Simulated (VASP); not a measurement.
# Cs (Im-3m) in VASP: single point with r2SCAN

Aim: the single point of Cs with r2SCAN.

Everything below comes from runs of VASP 6.6.1. Logs are shortened: lines on timing, memory, paths and dates and some standing lists are left out, and cuts for length are marked.

**1. The cell of the first run**

The structure is cubic, space group Im-3m (No. 229). Conventional cell: a = 6.050 Å, b = 6.050 Å, c = 6.050 Å, α = 90.00°, β = 90.00°, γ = 90.00°.

**2. Single point, r2SCAN**

POSCAR

```
Cs
1.0
   -3.0250003415      3.0250003415      3.0250003415
    3.0250003415     -3.0250003415      3.0250003415
    3.0250003415      3.0250003415     -3.0250003415
Cs
1
Direct
    0.0000000000      0.0000000000      0.0000000000
```

INCAR.step1

```
  ALGO = Normal
  EDIFF = 1E-5
  ENCUT = 550
  GGA = PE
  GGA_COMPAT = False
  ISMEAR = 0
  LASPH = True
  LCHARG = False
  LREAL = False
  LWAVE = True
  NBANDS = 10
  NELM = 120
  PREC = Accurate
  SIGMA = 0.05
```

INCAR.step2

```
  ALGO = Normal
  EDIFF = 1E-6
  ENCUT = 550
  GGA_COMPAT = False
  ISIF = 2
  ISMEAR = 0
  ISTART = 1
  LASPH = True
  LCHARG = False
  LMIXTAU = True
  LREAL = False
  LWAVE = False
  METAGGA = R2SCAN
  NBANDS = 10
  NELM = 120
  PREC = Accurate
  SIGMA = 0.05
```

KPOINTS

```
k-points
0
Gamma
  8 8 8
```

Potentials or basis: VASP PAW PBE potentials, release 64 (Cs_sv).

Started as:

```
$ cat potpaw_PBE.64/Cs_sv/POTCAR > POTCAR
$ cp INCAR.step1 INCAR
$ mpirun -np 1 vasp_std > vasp.out
$ cp INCAR.step2 INCAR
$ mpirun -np 1 vasp_std > vasp.out
```

OUTCAR:

```text
EDIFF = 1E-6
   ENCUT = 550
   ISIF = 2
   ISMEAR = 0
   ISTART = 1
   LASPH = True
   LREAL = False
   METAGGA = R2SCAN
   NELM = 120
   PREC = Accurate

 ion  position               nearest neighbor table
   1  0.000  0.000  0.000-

  LATTYP: Found a body centered cubic cell.
 ALAT       =     6.0500006830

  Lattice vectors:

 A1 = (  -3.0250003415,   3.0250003415,   3.0250003415)
 A2 = (   3.0250003415,  -3.0250003415,   3.0250003415)
 A3 = (   3.0250003415,   3.0250003415,  -3.0250003415)

Analysis of symmetry for initial positions (statically):
=====================================================================
 Subroutine PRICEL returns:
 Original cell was already a primitive cell.

 Routine SETGRP: Setting up the symmetry group for a
 body centered cubic supercell.

 Subroutine GETGRP returns: Found 48 space group operations
 (whereof 48 operations were pure point group operations)
 out of a pool of 48 trial point group operations.

The static configuration has the point symmetry O_h .

Analysis of symmetry for dynamics (positions and initial velocities):
=====================================================================
 Subroutine PRICEL returns:
 Original cell was already a primitive cell.

 Routine SETGRP: Setting up the symmetry group for a
 body centered cubic supercell.

 Subroutine GETGRP returns: Found 48 space group operations
 (whereof 48 operations were pure point group operations)
 out of a pool of 48 trial point group operations.

The dynamic configuration has the point symmetry O_h .

 Subroutine INISYM returns: Found 48 space group operations
 (whereof 48 operations are pure point group operations),
 and found     1 'primitive' translations

----------------------------------------------------------------------------------------

                                     Primitive cell

  volume of cell :     110.7226

  direct lattice vectors                    reciprocal lattice vectors
    -3.025000342  3.025000342  3.025000342     0.000000000  0.165289238  0.165289238
     3.025000342 -3.025000342  3.025000342     0.165289238  0.000000000  0.165289238
     3.025000342  3.025000342 -3.025000342     0.165289238  0.165289238  0.000000000

  length of vectors
     5.239454284  5.239454284  5.239454284     0.233754281  0.233754281  0.233754281

  position of ions in fractional coordinates (direct lattice)
     0.000000000  0.000000000  0.000000000

  ion indices of the primitive-cell ions
   primitive index   ion index
                 1           1

----------------------------------------------------------------------------------------

 KPOINTS: k-points

Automatic generation of k-mesh.
 Grid dimensions read from file:
 generate k-points for:    8    8    8

 Generating k-lattice:

  Cartesian coordinates                     Fractional coordinates (reciprocal lattice)
     0.000000000  0.020661155  0.020661155     0.125000000  0.000000000  0.000000000
     0.020661155  0.000000000  0.020661155     0.000000000  0.125000000  0.000000000
     0.020661155  0.020661155  0.000000000     0.000000000  0.000000000  0.125000000

  Length of vectors
     0.029219285  0.029219285  0.029219285

  Shift w.r.t. Gamma in fractional coordinates (k-lattice)
     0.000000000  0.000000000  0.000000000

 Subroutine IBZKPT returns following result:
 ===========================================

 Found     29 irreducible k-points:

 Following reciprocal coordinates:
            Coordinates               Weight
  0.000000  0.000000  0.000000      1.000000
  0.125000  0.000000  0.000000     12.000000
  0.250000  0.000000  0.000000     12.000000
  0.375000  0.000000  0.000000     12.000000
  0.500000  0.000000  0.000000      6.000000
  0.125000  0.125000  0.000000     24.000000
[... 16 lines left out ...]
 -0.250000  0.250000  0.250000      6.000000
 -0.375000  0.375000  0.250000     24.000000
 [... further k-points ...]
   k-points           NKPTS =     29   k-points in BZ     NKDIM =     29   number of bands    NBANDS=     10
   number of dos      NEDOS =    301   number of ions     NIONS =      1
   total plane-waves  NPLWV =  64000
   dimension x,y,z NGX =    40 NGY =   40 NGZ =   40
   dimension x,y,z NGXF=    80 NGYF=   80 NGZF=   80
   ions per type =               1
   NGX,Y,Z   is equivalent  to a cutoff of  12.69, 12.69, 12.69 a.u.
   NGXF,Y,Z  is equivalent  to a cutoff of  25.38, 25.38, 25.38 a.u.
 SYSTEM =  unknown system
   PREC   = accura    normal or accurate (medium, high low for compatibility)
   ISTART =      1    job   : 0-new  1-cont  2-samecut
   ICHARG =      0    charge: 1-file 2-atom 10-const
   ISPIN  =      1    spin polarized calculation?
   LNONCOLLINEAR =      F non collinear calculations
   LSORBIT =      F    spin-orbit coupling
   LASPH  =      T    aspherical Exc in radial PAW
   ENCUT  =  550.0 eV  40.42 Ry    6.36 a.u.  10.02 10.02 10.02*2*pi/ulx,y,z
   NELM   =    120;   NELMIN=  2; NELMDL=  0     # of ELM steps
   EDIFF  = 0.1E-05   stopping-criterion for ELM
   LREAL  =      F    real-space projection
   EDIFFG = 0.1E-04   stopping-criterion for IOM
   NSW    =      0    number of steps for IOM
   IBRION =     -1    ionic relax: 0-MD 1-quasi-New 2-CG
   NFREE  =      0    steps in history (QN), initial steepest desc. (CG)
   ISIF   =      2    stress and relaxation
   ISYM   =      2    0-nonsym 1-usesym 2-fastsym
   POTIM  = 0.5000    time-step for ionic-motion
   TEBEG  =    0.0;   TEEND  =   0.0 temperature during run
   PSTRESS=    0.0 pullay stress
   NELECT =       9.0000    total number of electrons
   NUPDOWN=      -1.0000    fix difference up-down
   EMIN   =  10.00;   EMAX   =-10.00  energy-range for DOS
   EFERMI =   0.00;   METHOD = LEGACY
   ISMEAR =     0;   SIGMA  =   0.05  broadening in eV -4-tet -1-fermi 0-gaus
   EFERMI_NEDOS =   21; number of points for ismear=-14 and -15
   IALGO  =     38    algorithm
   IMIX   =      4    mixing-type and parameters
     AMIX     =   0.40;   BMIX     =  1.00
     AMIX_MAG =   1.60;   BMIX_MAG =  1.00
  volume/ion in A,a.u.               =     110.72       747.19
  Fermi-wavevector in a.u.,A,eV,Ry     =   0.709159  1.340116  6.842457  0.502906
  Thomas-Fermi vector in A             =   1.795667
   LORBIT       =      0    0 simple, 1 ext, 2 COOP (PROOUT), +10 PAW based schemes
   METAGGA = R2SCAN    functional components
   LHFCALC =     F    Hartree Fock is set to
   AEXX    =    0.0000 exact exchange contribution
   IVDW    =     0    specifies the selected vdW correction
   LEPSILON=     F    determine dielectric tensor
   LRPA    =     F    only Hartree local field effects (RPA)
 non-spin polarized calculation
 Gauss-broadening in eV      SIGMA  =   0.05
  energy-cutoff  :      550.00
  volume of cell :      110.72
 maximum number of plane-waves:      3300
   NGX = 19   NGY = 19   NGZ = 19

 number of electron       8.9999998 magnetization

 Free energy of the ion-electron system (eV)
  ---------------------------------------------------
  ext. energy  EPLUGINS =         0.00000000
  ---------------------------------------------------
  free energy    TOTEN  =       -25.00337552 eV

  energy without entropy =      -24.99933681  energy(sigma->0) =      -25.00135616

 E-fermi :   0.6833     XC(G=0):  -5.7326

 val. band max:        0.6749281352   @ k =   0.2500   0.2500   0.0000
 cond. band min:       0.6997087421   @ k =   0.3750   0.1250   0.0000
 fundamental gap:      0.0247806069
 Fermi energy:         0.6832867239

 k-point     1 :       0.0000    0.0000    0.0000
  band No.  band energies     occupation
      1     -24.1308      2.00000
      2     -10.4916      2.00000
      3     -10.4916      2.00000
      4     -10.4916      2.00000
      5      -1.1699      2.00000
      6       3.4710      0.00000
      7       3.4710      0.00000
      8       3.4710      0.00000
      9       4.3726      0.00000
     10       4.3726      0.00000

 k-point     2 :       0.1250    0.0000    0.0000
  band No.  band energies     occupation
      1     -24.1295      2.00000
      2     -10.5158      2.00000
      3     -10.4991      2.00000
      4     -10.4917      2.00000
      5      -0.9824      2.00000
      6       3.2321      0.00000
      7       3.2594      0.00000
      8       3.6580      0.00000
      9       4.1347      0.00000
     10       4.3287      0.00000

 k-point     3 :       0.2500    0.0000    0.0000
  band No.  band energies     occupation
      1     -24.1264      2.00000
      2     -10.5728      2.00000
      3     -10.5170      2.00000
      4     -10.4921      2.00000
      5      -0.4634      2.00000
      6       2.5314      0.00000
      7       2.8765      0.00000
      8       4.2050      0.00000
      9       4.2252      0.00000
     10       4.3384      0.00000

 k-point     4 :       0.3750    0.0000    0.0000
  band No.  band energies     occupation
      1     -24.1233      2.00000
      2     -10.6281      2.00000
      3     -10.5347      2.00000
      4     -10.4925      2.00000
      5       0.2435      2.00000
      6       1.8782      0.00000
      7       2.5876      0.00000
      8       4.3534      0.00000
      9       4.5567      0.00000
     10       5.0623      0.00000

 k-point     5 :       0.5000    0.0000    0.0000
  band No.  band energies     occupation
      1     -24.1220      2.00000
      2     -10.6506      2.00000
      3     -10.5421      2.00000
      4     -10.4926      2.00000
      5       0.7274      0.21185
      6       1.4938      0.00000
      7       2.4845      0.00000
      8       4.2927      0.00000
      9       4.8946      0.00000
     10       5.2892      0.00000

 k-point     6 :       0.1250    0.1250    0.0000
  band No.  band energies     occupation
      1     -24.1273      2.00000
      2     -10.5548      2.00000
      3     -10.5079      2.00000
      4     -10.4974      2.00000
      5      -0.6274      2.00000
      6       2.7832      0.00000
      7       2.9294      0.00000
      8       3.9799      0.00000
      9       4.0211      0.00000
     10       4.5353      0.00000
[... 183 lines left out ...]
 k-point    21 :      -0.3750   -0.3750    0.1250
  band No.  band energies     occupation
      1     -24.1195      2.00000
      2     -10.6055      2.00000
      3     -10.6055      2.00000
      4     -10.5219      2.00000
      5       1.4767      0.00000
      6       1.4767      0.00000
      7       1.9358      0.00000
      8       4.2295      0.00000
      9       4.2295      0.00000
     10       5.0400      0.00000

 k-point    22 :       0.2500    0.2500    0.2500
  band No.  band energies     occupation
      1     -24.1215      2.00000
      2     -10.5700      2.00000
      3     -10.5700      2.00000
      4     -10.5700      2.00000
      5       1.6724      0.00000
      6       1.6724      0.00000
      7       1.6724      0.00000
      8       3.6929      0.00000
      9       4.9873      0.00000
     10       4.9873      0.00000

 k-point    23 :      -0.2500    0.2500    0.2500
  band No.  band energies     occupation
      1     -24.1225      2.00000
      2     -10.5759      2.00000
      3     -10.5446      2.00000
      4     -10.5446      2.00000
      5       0.1506      2.00000
      6       2.2619      0.00000
      7       3.1433      0.00000
      8       3.1433      0.00000
      9       4.2608      0.00000
     10       4.5074      0.00000

 k-point    24 :      -0.3750    0.3750    0.2500
  band No.  band energies     occupation
      1     -24.1198      2.00000
      2     -10.6091      2.00000
      3     -10.5639      2.00000
      4     -10.5494      2.00000
      5       0.7499      0.05942
      6       1.7649      0.00000
      7       3.1177      0.00000
      8       3.1568      0.00000
      9       4.1637      0.00000
     10       4.8987      0.00000

 [... further k-points ...]

------------------------ aborting loop because EDIFF is reached ----------------------------------------

  FORCE on cell =-STRESS in cart. coord.  units (eV):
  Direction    XX          YY          ZZ          XY          YZ          ZX
  --------------------------------------------------------------------------------------
  -------------------------------------------------------------------------------------
  Total        0.1707463      0.1707463      0.1707463     -0.0000000      0.0000000     -0.0000000
  in kB        2.4707322      2.4707322      2.4707322     -0.0000000      0.0000000     -0.0000000
  external PRESSURE =       2.4707322 kB  Pullay stress =       0.0000000 kB

 VOLUME and BASIS-vectors are now :
 -----------------------------------------------------------------------------
  energy-cutoff  :      550.00
  volume of cell :      110.72
      direct lattice vectors                 reciprocal lattice vectors
    -3.025000342  3.025000342  3.025000342     0.000000000  0.165289238  0.165289238
     3.025000342 -3.025000342  3.025000342     0.165289238  0.000000000  0.165289238
     3.025000342  3.025000342 -3.025000342     0.165289238  0.165289238  0.000000000

 POSITION                                       TOTAL-FORCE (eV/Angst)
 -----------------------------------------------------------------------------------
      0.00000      0.00000      0.00000         0.000000      0.000000      0.000000
 -----------------------------------------------------------------------------------
    total drift:                                0.000000      0.000000     -0.000000

  FREE ENERGIE OF THE ION-ELECTRON SYSTEM (eV)
  ---------------------------------------------------
  free  energy   TOTEN  =       -25.0033755174 eV

  energy  without entropy=      -24.9993368064  energy(sigma->0) =      -25.00135616
```

It took 2.2 min on 1 thread of Intel Xeon (Emerald Rapids), shared host; peak memory 0.26 GiB.

Results:

* Free energy: -25.0034 eV
* Pressure: 0.2 GPa
* Band gap on the k mesh: zero (an odd number of electrons rules out a gap without spin polarisation)

Levels at points of the mesh, in eV from the Fermi level:
| k point | band 1 | band 2 | band 3 | band 4 | band 5 | band 6 | band 7 | band 8 |
| --- | --- | --- | --- | --- | --- | --- | --- | --- |
| (0.00, 0.00, 0.00) | -24.81 | -11.17 | -11.17 | -11.17 | -1.85 | 2.79 | 2.79 | 2.79 |
| (0.50, 0.00, 0.00) | -24.81 | -11.33 | -11.23 | -11.18 | 0.04 | 0.81 | 1.80 | 3.61 |
| (0.50, 0.50, 0.50) | -24.80 | -11.28 | -11.28 | -11.28 | 0.57 | 0.57 | 3.33 | 3.33 |

Caveat: the PAW data sets were made with another functional, which shifts forces and pressure a little; spin-orbit coupling is left out, which moves the levels of the heavy elements.

The gap in the log of VASP goes by the Fermi energy; the results here count the filled bands.